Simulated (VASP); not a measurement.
**ZnSe: relaxation of the atoms with PBEsol**

Crystal: ZnSe.

```
Zn Se
1.0
     0.04649    2.84969    2.84969
     2.84969    0.04649    2.84969
     2.84969    2.84969    0.04649
Zn Se
1 1
Direct
  0.00140 0.00140 0.00140
  0.24860 0.24860 0.24860
```

This cell differs from its parent crystal: strained cell.

```
Program                : VASP 6.6.1
Task                   : relaxation of the atoms
Functional             : PBEsol
Potentials or basis    : VASP PAW PBE potentials, release 64 (Zn, Se)
Cutoff                 : 450 eV
k mesh                 : 9 × 9 × 9
Occupations            : gaussian, width 0.02 eV
Spin                   : no spin polarisation
Dipole correction      : no
Further INCAR settings : ALGO = Normal; EDIFF = 1e-07; IBRION = 2; EDIFFG = -0.002; NSW = 60
```

```json
{
 "Energy gained by relaxing": "0.0 meV/atom",
 "Ionic steps": "2",
 "Pressure after relaxing": "-0.5 GPa",
 "Band gap on the k mesh": "1.14 eV"
}
```

Stress tensor (GPa, compression positive):
```
-0.48 -0.66 -0.66
-0.66 -0.48 -0.66
-0.66 -0.66 -0.48
```

Final structure:
```yaml
crystal:
  lattice:
    - [0.04649, 2.84969, 2.84969]
    - [2.84969, 0.04649, 2.84969]
    - [2.84969, 2.84969, 0.04649]
  atoms:
    - { symbol: Zn, position: [0.00138, 0.00138, 0.00138] }
    - { symbol: Se, position: [0.24862, 0.24862, 0.24862] }
```

Levels at points of the mesh, in eV from the valence-band top:
```
           k point  band 5  band 6  band 7  band 8  band 9  band 10  band 11  band 12  band 13
(0.00, 0.00, 0.00)   -6.26   -6.26   -0.15    0.00    0.00     1.14     5.50     5.78     5.78
```

Wall time 75 s on 1 thread of Intel Xeon 8259CL, on a shared host, peak memory 0.19 GiB.

Caveat: the cell differs from its parent crystal (strained cell); the PAW data sets were made with another functional, which shifts forces and pressure a little.
